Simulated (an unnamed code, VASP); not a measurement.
# One calculation of AsSe4, two programs

The input INCAR:

```
SYSTEM = AsSe4
PREC = Accurate
ENCUT = 600
EDIFF = 1E-6
ISMEAR = 0
SIGMA = 0.1
LREAL = .False.
LASPH = .True.
NELM = 60
ALGO = Normal
ISIF = 3
LWAVE = .False.
LCHARG = .False.
GGA = PE
IBRION = 2
NSW = 90
EDIFFG = -0.04
```

The input KPOINTS:

```
regular mesh
0
Gamma
  4 4 4
  0 0 0
```

The input POSCAR:

```
AsSe4
1.0
   -3.5043456500      3.5043456500      3.5043456500
    3.5043456500     -3.5043456500      3.5043456500
    3.5043456500      3.5043456500     -3.5043456500
As Se
1 4
Direct
    0.0000000000      0.0000000000      0.0000000000
    0.3495999900      0.3495999900      0.3495999900
    0.6504000100      0.0000000000      0.0000000000
    0.0000000000      0.0000000000      0.6504000100
    0.0000000000      0.6504000100      0.0000000000
```

Input for the unnamed code:

```yaml
crystal:
  lattice:
    - [-3.50434565, 3.50434565, 3.50434565]
    - [3.50434565, -3.50434565, 3.50434565]
    - [3.50434565, 3.50434565, -3.50434565]
  atoms:
    - { symbol: As, position: [0.0, 0.0, 0.0] }
    - { symbol: Se, position: [0.34959999, 0.34959999, 0.34959999] }
    - { symbol: Se, position: [0.65040001, 0.0, 0.0] }
    - { symbol: Se, position: [0.0, 0.0, 0.65040001] }
    - { symbol: Se, position: [0.0, 0.65040001, 0.0] }
basis:
  ecutwfc: 420
kpoints:
  mp_grid: { grid: [4, 4, 4] }
hamiltonian:
  xc: pbe
scf:
  occupations: { method: gaussian, width: 0.1 }
  lower_state_search: "off"
output:
  forces: true
  stress: true
  eigenvalues: true
relax:
  adjacent_minimum: "off"
  f_tol: 0.04
  max_steps: 70
  cell: { stress_tol: 0.4 }
```

Change from the starting cell: species swapped into the GeF4 type (I-43m, No. 217).

Alike in both runs: task relaxation of cell and atoms; functional PBE; k mesh 4 × 4 × 4; occupations gaussian, width 0.1 eV; no spin polarisation.

|  | VASP | unnamed code |
| --- | --- | --- |
| version | VASP 6.6.1 | unnamed code |
| potentials or method | VASP PAW PBE potentials, release 64 (As, Se), cutoff 600 eV | scalar-relativistic, plane waves, PAW |
| valence electrons in the cell | 29 | 79 |

VASP gave:

- gap on the k mesh at the Fermi level, each at its own relaxed structure (eV): none
- relaxed volume (Å³/atom): 26.48
- relaxed length of the cell vector where the two differ most in proportion (Å): 5.561

**Question.** What did the unnamed code give for the same quantities?

**Answer.** gap on the k mesh at the Fermi level, each at its own relaxed structure (eV): none; relaxed volume (Å³/atom): 26.51; relaxed length of the cell vector where the two differ most in proportion (Å): 5.563.

A gap of «none» marks a metal or a gap that the smearing closes. VASP's potentials hold 29 valence electrons a cell and the unnamed code's 79, so a difference there can come from the potentials and not from the codes.

Noted on VASP's run: the volume moved by over 15 %.

Cost of the runs:

- unnamed code: 69 s of wall time on 1 thread of an Intel Xeon at 2.5 GHz (Skylake/Cascade Lake), started by `dft run input.yaml --threads 1 --pin off --max-ram 2560MiB --backend cpu --events-out ev --progress --plain --runs-dir out`.

Each run was timed once on a host shared with other jobs, which can slow it. The unnamed code's time covers its whole relaxation, of 7 steps. The unnamed code was a development build. These times show the scale of the cost.
